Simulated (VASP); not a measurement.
Runs of VASP 6.6.1 on TaN. The structure is that of space group P-6m2 (No. 187), or close to it. The cells are those of the table. 

| task | potentials or basis | cell | cutoff (eV) | smearing | gap on the mesh (eV) | pressure (GPa) |
| --- | --- | --- | --- | --- | --- | --- |
| relaxation of cell and atoms | VASP PAW LDA potentials, release 64 (Ta_pv, N) | relaxed to 50 GPa from a = 2.907, b = 2.907, c = 2.851 Å, angles 90.0, 90.0, 120.0°, 2 atoms | 600 | fermi-dirac 0.15 eV | none | 50.0 |
| single point | VASP PAW LDA potentials, release 64 (Ta_sv_GW, N_h) | a = 2.907, b = 2.907, c = 2.852 Å, angles 90.0, 90.0, 120.0°, 2 atoms | 1330 | gaussian 0.1 eV | none | (a) |
| single point | VASP PAW LDA potentials, release 64 (Ta_pv, N) | a = 2.907, b = 2.907, c = 2.851 Å, angles 90.0, 90.0, 120.0°, 2 atoms | 600 | fermi-dirac 0.15 eV | none | 2.0 |
| relaxation of cell and atoms | VASP PAW LDA potentials, release 64 (Ta_pv, N) | relaxed from a = 2.907, b = 2.907, c = 2.852 Å, angles 90.0, 90.0, 120.0°, 2 atoms | 600 | fermi-dirac 0.15 eV | none | 0.0 |
| relaxation of cell and atoms | VASP PAW LDA potentials, release 64 (Ta_pv, N) | relaxed to 25 GPa from a = 2.907, b = 2.907, c = 2.851 Å, angles 90.0, 90.0, 120.0°, 2 atoms | 600 | fermi-dirac 0.15 eV | none | 25.0 |

Alike in all rows: level LDA; no spin polarisation; k mesh 18 × 18 × 14.

Question: Estimate the missing entries.

Answer: (a) 1.4.

Caveats: spin-orbit coupling is left out, which moves the levels of the heavy elements; the cell is relaxed towards a set pressure, so the run minimises the enthalpy, not the energy (at least some runs).

A k mesh can miss the band edges, and the runs leave out spin-orbit coupling on Ta.

A gap of «none» marks levels without a gap at the run's occupations.

The runs don't all hold the same shells in valence.

Wall-clock times with 2 atoms in the input: LDA single point (2 runs), 1.8 to 5.8 min each; LDA cell relaxation (3 runs), 4.9 to 7.9 min each. They ran on one MPI rank of various AMD EPYC and Intel Xeon processors. Launch command: `mpirun -np 1 vasp_std > vasp.out`. Each time covers all that its run computed. The hosts were shared with other jobs, which can slow a run.
